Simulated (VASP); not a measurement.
# Li2Pt (P6/mmm) in VASP: notebook

Li2Pt is run at these levels: LDA; tasks: electric field gradients.

All numbers are computed with VASP 6.6.1; they aren't measurements. Logs are shortened: lines on timing, memory, paths and dates and some standing lists are left out, and cuts for length are marked.

## 1. The cell of the first run

It takes space group P6/mmm (No. 191, hexagonal). The conventional cell has a = 4.186 Å, b = 4.186 Å, c = 2.608 Å, α = 90.00°, β = 90.00°, γ = 120.00°. Li (site symmetry -6m2) has 5 Li at 2.42 to 2.61 Å and 6 Pt at 2.75 Å within 3.2 Å. Within 3.4 Å of Pt (site symmetry 6/mmm) lie 2 Pt at 2.61 Å and 12 Li at 2.75 Å.

## 2. Electric field gradients, LDA (zz strain of -2 %)

Contents of INCAR:

```
SYSTEM = Li2Pt
PREC = Accurate ; ENCUT = 650
EDIFF = 1E-8 ; ISMEAR = -1
SIGMA = 0.03 ; LREAL = .False.
LASPH = .True. ; NELM = 120
ALGO = Normal ; ISIF = 2
LWAVE = .False. ; LCHARG = .False.
LEFG = .True. ; NBANDS = 15
GGA_COMPAT = .False.
```

Contents of KPOINTS:

```
regular mesh
0
Gamma
  9 9 12
  0 0 0
```

Contents of POSCAR:

```
Li2Pt
1.0
    4.1859989866      0.0000000000      0.0000000000
   -2.0929994933      3.6251814627      0.0000000000
    0.0000000000      0.0000000000      2.6077800000
Li Pt
2 1
Direct
    0.3333333333      0.6666666667      0.5000000000
    0.6666666667      0.3333333333      0.5000000000
    0.0000000000      0.0000000000      0.0000000000
```

Potentials or basis: VASP PAW LDA potentials, release 64 (Li_sv, Pt).

On the command line:

```bash
$ cat potpaw_LDA.64/Li_sv/POTCAR potpaw_LDA.64/Pt/POTCAR > POTCAR
$ mpirun -np 1 vasp_std > vasp.out
```

OUTCAR:

```text
SYSTEM = Li2Pt
   PREC = Accurate
   ENCUT = 650
   EDIFF = 1E-8
   ISMEAR = -1
   LREAL = .False.
   LASPH = .True.
   NELM = 120
   ISIF = 2

 ion  position               nearest neighbor table
   1  0.333  0.667  0.500-   2 2.42   2 2.42   2 2.42   3 2.75   3 2.75   3 2.75   3 2.75   3 2.75
                             3 2.75
   2  0.667  0.333  0.500-   1 2.42   1 2.42   1 2.42   3 2.75   3 2.75   3 2.75   3 2.75   3 2.75
                             3 2.75
   3  0.000  0.000  0.000-   1 2.75   2 2.75   1 2.75   2 2.75   2 2.75   2 2.75   1 2.75   1 2.75
                             2 2.75   2 2.75   1 2.75   1 2.75

  LATTYP: Found a hexagonal cell.
 ALAT       =     4.1859989866
 C/A-ratio  =     0.6229767394

  Lattice vectors:

 A1 = (   4.1859989866,   0.0000000000,   0.0000000000)
 A2 = (  -2.0929994933,   3.6251814627,   0.0000000000)
 A3 = (   0.0000000000,   0.0000000000,   2.6077800000)

Analysis of symmetry for initial positions (statically):
=====================================================================
 Subroutine PRICEL returns:
 Original cell was already a primitive cell.

 Routine SETGRP: Setting up the symmetry group for a
 hexagonal supercell.

 Subroutine GETGRP returns: Found 24 space group operations
 (whereof 24 operations were pure point group operations)
 out of a pool of 24 trial point group operations.

The static configuration has the point symmetry D_6h.

Analysis of symmetry for dynamics (positions and initial velocities):
=====================================================================
 Subroutine PRICEL returns:
 Original cell was already a primitive cell.

 Routine SETGRP: Setting up the symmetry group for a
 hexagonal supercell.

 Subroutine GETGRP returns: Found 24 space group operations
 (whereof 24 operations were pure point group operations)
 out of a pool of 24 trial point group operations.

The dynamic configuration has the point symmetry D_6h.

 Subroutine INISYM returns: Found 24 space group operations
 (whereof 24 operations are pure point group operations),
 and found     1 'primitive' translations

----------------------------------------------------------------------------------------

                                     Primitive cell

  volume of cell :      39.5731

  direct lattice vectors                    reciprocal lattice vectors
     4.185998987  0.000000000  0.000000000     0.238891601  0.137924130  0.000000000
    -2.092999493  3.625181463  0.000000000     0.000000000  0.275848260  0.000000000
     0.000000000  0.000000000  2.607780000     0.000000000  0.000000000  0.383467931

  length of vectors
     4.185998987  4.185998987  2.607780000     0.275848260  0.275848260  0.383467931

  position of ions in fractional coordinates (direct lattice)
     0.333333333  0.666666667  0.500000000
     0.666666667  0.333333333  0.500000000
     0.000000000  0.000000000  0.000000000

  ion indices of the primitive-cell ions
   primitive index   ion index
                 1           1
                 2           2
                 3           3

----------------------------------------------------------------------------------------

 KPOINTS: regular mesh

Automatic generation of k-mesh.
 Grid dimensions read from file:
 generate k-points for:    9    9   12

 Generating k-lattice:

  Cartesian coordinates                     Fractional coordinates (reciprocal lattice)
     0.026543511  0.015324903  0.000000000     0.111111111 -0.000000000  0.000000000
     0.000000000  0.030649807  0.000000000     0.000000000  0.111111111  0.000000000
     0.000000000  0.000000000  0.031955661     0.000000000  0.000000000  0.083333333

  Length of vectors
     0.030649807  0.030649807  0.031955661

  Shift w.r.t. Gamma in fractional coordinates (k-lattice)
[... 41 lines left out ...]
   NGXF,Y,Z  is equivalent  to a cutoff of  28.59, 28.59, 30.60 a.u.
 SYSTEM =  Li2Pt
   PREC   = accura    normal or accurate (medium, high low for compatibility)
   ISTART =      0    job   : 0-new  1-cont  2-samecut
   ICHARG =      2    charge: 1-file 2-atom 10-const
   ISPIN  =      1    spin polarized calculation?
   LNONCOLLINEAR =      F non collinear calculations
   LSORBIT =      F    spin-orbit coupling
   LASPH  =      T    aspherical Exc in radial PAW
   ENCUT  =  650.0 eV  47.77 Ry    6.91 a.u.   8.70  8.70  5.42*2*pi/ulx,y,z
   NELM   =    120;   NELMIN=  2; NELMDL= -5     # of ELM steps
   EDIFF  = 0.1E-07   stopping-criterion for ELM
   LREAL  =      F    real-space projection
   EDIFFG = 0.1E-06   stopping-criterion for IOM
   NSW    =      0    number of steps for IOM
   IBRION =     -1    ionic relax: 0-MD 1-quasi-New 2-CG
   NFREE  =      0    steps in history (QN), initial steepest desc. (CG)
   ISIF   =      2    stress and relaxation
   ISYM   =      2    0-nonsym 1-usesym 2-fastsym
   POTIM  = 0.5000    time-step for ionic-motion
   TEBEG  =    0.0;   TEEND  =   0.0 temperature during run
   PSTRESS=    0.0 pullay stress
   NELECT =      16.0000    total number of electrons
   NUPDOWN=      -1.0000    fix difference up-down
   EMIN   =  10.00;   EMAX   =-10.00  energy-range for DOS
   EFERMI =   0.00;   METHOD = LEGACY
   ISMEAR =    -1;   SIGMA  =   0.03  broadening in eV -4-tet -1-fermi 0-gaus
   EFERMI_NEDOS =   21; number of points for ismear=-14 and -15
   IALGO  =     38    algorithm
   IMIX   =      4    mixing-type and parameters
     AMIX     =   0.40;   BMIX     =  1.00
     AMIX_MAG =   1.60;   BMIX_MAG =  1.00
  volume/ion in A,a.u.               =      13.19        89.02
  Fermi-wavevector in a.u.,A,eV,Ry     =   1.210547  2.287602 19.938295  1.465423
  Thomas-Fermi vector in A             =   2.346090
   LORBIT       =      0    0 simple, 1 ext, 2 COOP (PROOUT), +10 PAW based schemes
   GGA     = CA    functional components
   LHFCALC =     F    Hartree Fock is set to
   AEXX    =    0.0000 exact exchange contribution
   IVDW    =     0    specifies the selected vdW correction
   LEPSILON=     F    determine dielectric tensor
   LRPA    =     F    only Hartree local field effects (RPA)
 non-spin polarized calculation
  energy-cutoff  :      650.00
  volume of cell :       39.57
 maximum number of plane-waves:      1517
 NGX is ok and might be reduce to    36

 number of electron      16.0000007 magnetization

 Free energy of the ion-electron system (eV)
  ---------------------------------------------------
  ext. energy  EPLUGINS =         0.00000000
  ---------------------------------------------------
  free energy    TOTEN  =       -13.15714799 eV

  energy without entropy =      -13.15355368  energy(sigma->0) =      -13.15535084

 E-fermi :   5.3482     XC(G=0): -10.5372

 val. band max:        5.3249516886   @ k =   0.2222   0.1111   0.4167
 cond. band min:       5.3501274053   @ k =   0.3333   0.0000   0.4167
 fundamental gap:      0.0251757167
 Fermi energy:         5.3481780467

 k-point     1 :       0.0000    0.0000    0.0000
  band No.  band energies     occupation
      1     -39.4319      2.00000
      2     -39.3132      2.00000
      3      -1.5172      2.00000
      4       0.6598      2.00000
      5       1.8466      2.00000
      6       1.8466      2.00000
      7       4.7232      2.00000
      8       4.7232      2.00000
      9       8.9826      0.00000
     10       8.9826      0.00000
     11      11.6300      0.00000
     12      11.6300      0.00000
     13      14.4005      0.00000
     14      15.3832      0.00000
[... 401 lines left out ...]
      2     -39.3694      2.00000
      3      -0.5847      2.00000
      4       2.1444      2.00000
      5       2.2379      2.00000
      6       2.2379      2.00000
      7       3.8580      2.00000
      8       3.8580      2.00000
      9       5.3095      1.56777
     10       5.3095      1.56777
     11      13.5465      0.00000
     12      16.3877      0.00000
     13      16.3877      0.00000
     14      20.2763      0.00000
     15      20.3495      0.00000

 [... further k-points ...]
[... 5 lines left out ...]
  --------------------------------------------------------------------------------------
  -------------------------------------------------------------------------------------
  Total       -0.7823741     -0.7823741     -0.1330414      0.0000000      0.0000000      0.0000000
  in kB      -31.6756277    -31.6756277     -5.3863886      0.0000000      0.0000000      0.0000000
  external PRESSURE =     -22.9125480 kB  Pullay stress =       0.0000000 kB

 VOLUME and BASIS-vectors are now :
 -----------------------------------------------------------------------------
  energy-cutoff  :      650.00
  volume of cell :       39.57
      direct lattice vectors                 reciprocal lattice vectors
     4.185998987  0.000000000  0.000000000     0.238891601  0.137924130  0.000000000
    -2.092999493  3.625181463  0.000000000     0.000000000  0.275848260  0.000000000
     0.000000000  0.000000000  2.607780000     0.000000000  0.000000000  0.383467931

 POSITION                                       TOTAL-FORCE (eV/Angst)
 -----------------------------------------------------------------------------------
     -0.00000      2.41679      1.30389         0.000000     -0.000000      0.000000
      2.09300      1.20839      1.30389        -0.000000      0.000000     -0.000000
      0.00000      0.00000      0.00000        -0.000000      0.000000      0.000000
 -----------------------------------------------------------------------------------
    total drift:                                0.000000      0.000000     -0.000000

  FREE ENERGIE OF THE ION-ELECTRON SYSTEM (eV)
  ---------------------------------------------------
  free  energy   TOTEN  =       -13.1571479875 eV

  energy  without entropy=      -13.1535536845  energy(sigma->0) =      -13.15535084

 Electric field gradients (V/A^2)
---------------------------------------------------------------------
 ion       V_xx      V_yy      V_zz      V_xy      V_xz      V_yz
---------------------------------------------------------------------
   1      -0.193    -0.195     0.388    -0.002     0.000     0.000
   2      -0.193    -0.195     0.388    -0.002     0.000    -0.000
   3     148.959   148.959  -297.918    -0.000    -0.000    -0.000
---------------------------------------------------------------------

 Electric field gradients after diagonalization (V/A^2)
 (convention: |V_zz| > |V_xx| > |V_yy|)
----------------------------------------------------------------------
 ion       V_xx      V_yy      V_zz     asymmetry (V_yy - V_xx)/ V_zz
----------------------------------------------------------------------
   1      -0.196    -0.192     0.388       0.010
   2      -0.196    -0.192     0.388       0.010
   3     148.959   148.959  -297.918       0.000
----------------------------------------------------------------------

           NMR quadrupolar parameters

 Cq : quadrupolar parameter    Cq=e*Q*V_zz/h
 eta: asymmetry parameters     (V_yy - V_xx)/ V_zz
 Q  : nuclear electric quadrupole moment in mb (millibarn)
----------------------------------------------------------------------
 ion       Cq(MHz)       eta       Q (mb)
----------------------------------------------------------------------
   1       0.001       0.010       1.000
   2       0.001       0.010       1.000
   3      -0.720       0.000       1.000
----------------------------------------------------------------------
```

Wall time 45 s (1 thread of Intel Xeon 8481C, shared host); peak memory 0.2 GiB.

What came out:

| Quantity | Value |
| --- | --- |
| Free energy | -13.1571 eV |
| Pressure | -2.3 GPa |
| Band gap on the k mesh | zero (bands 8 and 9 overlap by 1.87 eV) |
| Largest electric field gradient by atom | Li +0.4; Pt -297.9 V/Å² |

Levels at points of the mesh, in eV from the Fermi level:
| k point | band 6 | band 7 | band 8 | band 9 | band 10 | band 11 |
| --- | --- | --- | --- | --- | --- | --- |
| (0.00, 0.00, 0.00) | -3.50 | -0.62 | -0.62 | 3.63 | 3.63 | 6.28 |
| (0.00, 0.00, 0.50) | -2.23 | -2.23 | 0.63 | 3.05 | 6.48 | 6.48 |

Electric field gradients, principal values (V/Å²):
| atom | least | middle | greatest (by size) |
| --- | --- | --- | --- |
| 1 Li | -0.192 | -0.196 | 0.388 |
| 2 Li | -0.192 | -0.196 | 0.388 |
| 3 Pt | 148.959 | 148.959 | -297.918 |

Caveat: the cell differs from its parent crystal (zz strain of -2 %); without QUAD_EFG the Cq values of the log hold for a quadrupole moment of 1 mb, not for the nuclei; spin-orbit coupling is left out, which moves the levels of the heavy elements.

## 3. Electric field gradients, LDA (zz strain of -1 %)

Contents of INCAR:

```
  PREC = Accurate
  ENCUT = 650
  EDIFF = 1E-8
  ISMEAR = -1
  SIGMA = 0.03
  LREAL = F
  LASPH = T
  NELM = 120
  ALGO = Normal
  ISIF = 2
  LWAVE = F
  LCHARG = F
  LEFG = T
  NBANDS = 15
  GGA_COMPAT = F
```

Contents of KPOINTS:

```
regular mesh
0
Gamma
  9 9 12
```

POSCAR: that of step 2 with these lines changed.

```diff
@@ -4,3 +4,3 @@
    -2.0929994933      3.6251814627      0.0000000000
-    0.0000000000      0.0000000000      2.6077800000
+    0.0000000000      0.0000000000      2.6343900000
 Li Pt
```

Potentials or basis: VASP PAW LDA potentials, release 64 (Li_sv, Pt).

On the command line:

```bash
$ cat potpaw_LDA.64/Li_sv/POTCAR potpaw_LDA.64/Pt/POTCAR > POTCAR
$ mpirun -np 1 vasp_std > vasp.out
```

OUTCAR:

```text
PREC = Accurate
   ENCUT = 650
   EDIFF = 1E-8
   ISMEAR = -1
   LREAL = F
   LASPH = T
   NELM = 120
   ISIF = 2

 ion  position               nearest neighbor table
   1  0.333  0.667  0.500-   2 2.42   2 2.42   2 2.42   3 2.75   3 2.75   3 2.75   3 2.75   3 2.75
                             3 2.75
   2  0.667  0.333  0.500-   1 2.42   1 2.42   1 2.42   3 2.75   3 2.75   3 2.75   3 2.75   3 2.75
                             3 2.75
   3  0.000  0.000  0.000-   1 2.75   2 2.75   1 2.75   2 2.75   2 2.75   2 2.75   1 2.75   1 2.75
                             2 2.75   2 2.75   1 2.75   1 2.75

  LATTYP: Found a hexagonal cell.
 ALAT       =     4.1859989866
 C/A-ratio  =     0.6293336450

  Lattice vectors:

 A1 = (   4.1859989866,   0.0000000000,   0.0000000000)
 A2 = (  -2.0929994933,   3.6251814627,   0.0000000000)
 A3 = (   0.0000000000,   0.0000000000,   2.6343900000)

Analysis of symmetry for initial positions (statically):
=====================================================================
 Subroutine PRICEL returns:
 Original cell was already a primitive cell.

 Routine SETGRP: Setting up the symmetry group for a
 hexagonal supercell.

 Subroutine GETGRP returns: Found 24 space group operations
 (whereof 24 operations were pure point group operations)
 out of a pool of 24 trial point group operations.

The static configuration has the point symmetry D_6h.

Analysis of symmetry for dynamics (positions and initial velocities):
=====================================================================
 Subroutine PRICEL returns:
 Original cell was already a primitive cell.

 Routine SETGRP: Setting up the symmetry group for a
 hexagonal supercell.

[... 582 lines left out ...]
      6       2.1819      2.00000
      7       3.7692      2.00000
      8       3.7692      2.00000
      9       5.2032      1.12732
     10       5.2032      1.12732
     11      13.4794      0.00000
     12      16.2553      0.00000
     13      16.2553      0.00000
     14      20.0286      0.00000
     15      20.0302      0.00000

 [... further k-points ...]
[... 5 lines left out ...]
  --------------------------------------------------------------------------------------
  -------------------------------------------------------------------------------------
  Total       -0.9013657     -0.9013657     -0.7445539      0.0000000     -0.0000000      0.0000000
  in kB      -36.1245686    -36.1245686    -29.8399298      0.0000000     -0.0000000      0.0000000
  external PRESSURE =     -34.0296890 kB  Pullay stress =       0.0000000 kB

 VOLUME and BASIS-vectors are now :
 -----------------------------------------------------------------------------
  energy-cutoff  :      650.00
  volume of cell :       39.98
      direct lattice vectors                 reciprocal lattice vectors
     4.185998987  0.000000000  0.000000000     0.238891601  0.137924130  0.000000000
    -2.092999493  3.625181463  0.000000000     0.000000000  0.275848260  0.000000000
     0.000000000  0.000000000  2.634390000     0.000000000  0.000000000  0.379594517

 POSITION                                       TOTAL-FORCE (eV/Angst)
 -----------------------------------------------------------------------------------
     -0.00000      2.41679      1.31719         0.000000      0.000000     -0.000000
      2.09300      1.20839      1.31719        -0.000000      0.000000      0.000000
      0.00000      0.00000      0.00000        -0.000000      0.000000      0.000000
 -----------------------------------------------------------------------------------
    total drift:                                0.000000      0.000000     -0.000000

  FREE ENERGIE OF THE ION-ELECTRON SYSTEM (eV)
  ---------------------------------------------------
  free  energy   TOTEN  =       -13.1531028298 eV

  energy  without entropy=      -13.1490102359  energy(sigma->0) =      -13.15105653

 Electric field gradients (V/A^2)
---------------------------------------------------------------------
 ion       V_xx      V_yy      V_zz      V_xy      V_xz      V_yz
---------------------------------------------------------------------
   1      -0.155    -0.157     0.312    -0.002     0.000    -0.000
   2      -0.155    -0.157     0.312    -0.002     0.000    -0.000
   3     151.815   151.815  -303.631    -0.000    -0.000    -0.000
---------------------------------------------------------------------

 Electric field gradients after diagonalization (V/A^2)
 (convention: |V_zz| > |V_xx| > |V_yy|)
----------------------------------------------------------------------
 ion       V_xx      V_yy      V_zz     asymmetry (V_yy - V_xx)/ V_zz
----------------------------------------------------------------------
   1      -0.158    -0.154     0.312       0.012
   2      -0.158    -0.154     0.312       0.012
   3     151.816   151.815  -303.631       0.000
----------------------------------------------------------------------

           NMR quadrupolar parameters

 Cq : quadrupolar parameter    Cq=e*Q*V_zz/h
 eta: asymmetry parameters     (V_yy - V_xx)/ V_zz
 Q  : nuclear electric quadrupole moment in mb (millibarn)
----------------------------------------------------------------------
 ion       Cq(MHz)       eta       Q (mb)
----------------------------------------------------------------------
   1       0.001       0.012       1.000
   2       0.001       0.012       1.000
   3      -0.734       0.000       1.000
----------------------------------------------------------------------
```

It took 49 s on 1 thread of Intel Xeon 8481C, shared host; peak memory 0.21 GiB.

What came out:

- Free energy: -13.1531 eV
- Pressure: -3.4 GPa
- Band gap on the k mesh: zero (bands 8 and 9 overlap by 1.84 eV)
- Largest electric field gradient by atom: Li +0.3; Pt -303.6 V/Å²

Stress tensor (GPa, compression positive):
```
-3.61  0.00  0.00
 0.00 -3.61  0.00
 0.00  0.00 -2.98
```

Levels at points of the mesh, in eV from the Fermi level:
```
           k point  band 5  band 6  band 7  band 8  band 9  band 10  band 11  band 12
(0.00, 0.00, 0.00)   -3.40   -3.40   -0.63   -0.63    3.73     3.73     6.33     6.33
(0.00, 0.00, 0.50)   -3.89   -2.18   -2.18    0.60    2.95     6.48     6.48     7.19
```

Electric field gradients, principal values (V/Å²):
```tsv
atom	least	middle	greatest (by size)
1 Li	-0.154	-0.158	0.312
2 Li	-0.154	-0.158	0.312
3 Pt	151.815	151.816	-303.631
```

Caveat: the cell differs from its parent crystal (zz strain of -1 %); the cell stands under tension; without QUAD_EFG the Cq values of the log hold for a quadrupole moment of 1 mb, not for the nuclei; spin-orbit coupling is left out, which moves the levels of the heavy elements.

(Continued in part 2 of 2.)

The gap in the log of VASP goes by the Fermi energy; the results here count the filled bands.